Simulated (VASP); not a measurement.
Input of a VASP 6.6.1 run:

Contents of INCAR:

```
SYSTEM = Fe
PREC = Accurate
ENCUT = 520
EDIFF = 1E-7
ISMEAR = -1
SIGMA = 0.1
LREAL = .FALSE.
LASPH = .TRUE.
NELM = 80
ALGO = Normal
ISIF = 2
LWAVE = .FALSE.
LCHARG = .FALSE.
GGA = RE
NBANDS = 10
```

The input KPOINTS:

```
Automatic mesh
0
G
  17 17 17
  0 0 0
```

The input POSCAR:

```
Fe
1.0
    0.0000000000      1.7109345405      1.7109345405
    1.7109345405      0.0000000000      1.7109345405
    1.7109345405      1.7109345405      0.0000000000
Fe
1
Direct
    0.0000000000      0.0000000000      0.0000000000
```

Potentials or basis: VASP PAW PBE potentials, release 64 (Fe).

Run with:

```bash
$ cat potpaw_PBE.64/Fe/POTCAR > POTCAR
$ mpirun -np 1 vasp_std > vasp.out
```

Predict the pressure.

11.5 GPa.

What does it give for the band gap on the k mesh?

Zero (band 4 reaches 8.41 eV, above the bottom of band 5 at 6.36 eV).

Caveat: the PAW data sets were made with another functional, which shifts forces and pressure a little; the run has no spin polarisation. Spin polarisation is off, so any magnetic state and its effect on volume and gap are missing.

Time and hardware: the revPBE single point behind this took 8.4 s of wall time on one MPI rank of Intel Xeon Platinum 8559C (Emerald Rapids). The host was shared, so the time is rough.
